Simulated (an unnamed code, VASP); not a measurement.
One calculation of Co2W, two programs

```
CELL_PARAMETERS angstrom
2.67394 0.00000 0.00000
-1.33697 2.31570 0.00000
0.00000 0.00000 12.35621
ATOMIC_POSITIONS crystal
Co 0.66667 0.33333 0.57881
Co 0.66667 0.33333 0.92119
Co 0.33333 0.66667 0.07881
Co 0.33333 0.66667 0.42119
W 0.66667 0.33333 0.25000
W 0.33333 0.66667 0.75000
```

Alike in both runs: functional PBE; k mesh 6 × 6 × 2; occupations gaussian, width 0.1 eV; collinear spin.

The unnamed code relaxed the structure, and its values are those at the end. VASP's run is a single point on that final structure, the one shown.

```csv
,VASP,unnamed code
version,VASP 6.6.1,unnamed code
potentials or method,"VASP PAW PBE potentials, release 64 (Co, W_sv)","scalar-relativistic, plane waves, PAW"
plane-wave cutoff (eV),520,420
valence electrons in the cell,64,96
```

VASP gave:

```
gap on the k mesh at the Fermi level (eV)                     : none
pressure (GPa)                                                : 0.3
rms of the force components (eV/Å)                            : 0.010
net moment per atom (μB)                                      : 0.58
size of the moment on the site where the two differ most (μB) : 0.17
```

Problem. What did the unnamed code give for the same quantities?

Solution. gap on the k mesh at the Fermi level (eV): none; pressure (GPa): 0.0; rms of the force components (eV/Å): 0.001; net moment per atom (μB): 0.58; size of the moment on the site where the two differ most (μB): 0.13.

Site moments also hang on the region over which each program counts them. A gap of «none» marks a metal or a gap that the smearing closes. VASP's potentials hold 64 valence electrons a cell and the unnamed code's 96, so a difference there can come from the potentials and not from the codes.

The k mesh is coarse, so the values compare programs but aren't converged. Neither program's run includes spin-orbit coupling.

Run times:

- unnamed code: 59 s of wall time on 1 thread of an Intel Xeon Platinum 8375C (Ice Lake), started by `dft run input.yaml --threads 1 --pin off --max-ram 2560MiB --backend cpu --events-out ev --progress --plain --runs-dir out`.

Each time is that of a single run on a host shared with other jobs, which can slow it. The unnamed code's time covers its whole relaxation, of 6 steps. The unnamed code was a development build.
